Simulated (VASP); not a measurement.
Write the native input for VASP 6.6.1 that does the following.

```yaml
Task: single point
Functional: LDA
Potentials_or_basis: VASP PAW LDA potentials, release 64 (Ga_d, P)
Cutoff: 520 eV
k_mesh: 9 × 9 × 9
Occupations: gaussian, width 0.05 eV
Spin: no spin polarisation
Dipole_correction: no
Further_INCAR_settings: ALGO = Normal; EDIFF = 1e-06; NBANDS = 26
```

The structure of GaP lies in POSCAR:

```
GaP
1.0
    1.9863165431      1.1468003908      6.2080337237
   -1.9863165431      1.1468003908      6.2080337237
    0.0000000000     -2.2936007817      6.2080337237
Ga P
2 2
Direct
    0.4359784395      0.4359784395      0.4359784395
    0.5640215605      0.5640215605      0.5640215605
    0.0580350955      0.0580350955      0.0580350955
    0.9419649045      0.9419649045      0.9419649045
```

These files were run (other wordings do the same):

INCAR

```
SYSTEM = GaP
ALGO = Normal ; EDIFF = 1E-6
ENCUT = 520 ; ISIF = 2
ISMEAR = 0 ; LASPH = .TRUE.
LCHARG = .TRUE. ; LELF = .TRUE.
LREAL = .FALSE. ; LVHAR = .TRUE.
LWAVE = .FALSE. ; NBANDS = 26
NELM = 100 ; PREC = Accurate
SIGMA = 0.05
```

KPOINTS

```
k-points
0
G
  9 9 9
  0 0 0
```

Potentials or basis: VASP PAW LDA potentials, release 64 (Ga_d, P).

The run is started by

```sh
$ cat potpaw_LDA.64/Ga_d/POTCAR potpaw_LDA.64/P/POTCAR > POTCAR
$ mpirun -np 1 vasp_std > vasp.out
```

Results of the run:

```yaml
Pressure: -4.6 GPa
Largest_force: 0.551 eV/Å
Band_gap_on_the_k_mesh: 0.52 eV (least direct gap 0.57 eV)
```

Caveat: the stress differs along the axes, from -8 to 2 GPa; semilocal functionals underestimate gaps, and a narrow one can read as zero.

It took 5.3 min on 1 thread of Intel(R) Xeon(R) Platinum 8259CL CPU @ 2.50GHz (Skylake/Cascade Lake), with other jobs on the host, peak memory 0.37 GiB.
